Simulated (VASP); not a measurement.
Set up this calculation in VASP 6.6.1, as the native input.

- Task: single point
- Functional: LDA
- Potentials or basis: VASP PAW LDA potentials, release 64 (Ga_d, Sb)
- Cutoff: 520 eV
- k mesh: 16 × 16 × 16
- Occupations: gaussian, width 0.15 eV
- Spin: no spin polarisation
- Dipole correction: no
- Further INCAR settings: ALGO = Normal; EDIFF = 1e-06; NBANDS = 16

The structure of GaSb lies in POSCAR:

```
GaSb
1.0
   -2.6454500000      2.6454500000      1.4873500000
    2.6454500000     -2.6454500000      1.4873500000
    2.6454500000      2.6454500000     -1.4873500000
Ga Sb
1 1
Direct
    0.2500000000      0.7500000000      0.5000000000
    0.0000000000      0.0000000000      0.0000000000
```

The input as run:

INCAR

```
SYSTEM = GaSb
  PREC = Accurate
  ENCUT = 520
  EDIFF = 1E-6
  ISMEAR = 0
  SIGMA = 0.15
  LREAL = .False.
  LASPH = .True.
  NELM = 60
  ALGO = Normal
  ISIF = 2
  LWAVE = .False.
  LCHARG = .False.
  GGA = CA
  NBANDS = 16
```

KPOINTS

```
Automatic mesh
0
Gamma
  16 16 16
  0 0 0
```

Potentials or basis: VASP PAW LDA potentials, release 64 (Ga_d, Sb).

Command:

```sh
$ cat potpaw_LDA.64/Ga_d/POTCAR potpaw_LDA.64/Sb/POTCAR > POTCAR
$ mpirun -np 1 vasp_std > vasp.out
```

It gave:

| Quantity | Value |
| --- | --- |
| Pressure | 5.3 GPa |
| Band gap on the k mesh | zero (bands 9 and 10 overlap by 5.34 eV) |

Caveat: the cell stands under pressure; spin-orbit coupling is left out, which moves the levels of the heavy elements.

It took 83 s on 1 thread of Intel(R) Xeon(R) 6975P-C (Granite Rapids), with other jobs on the host, peak memory 0.34 GiB.
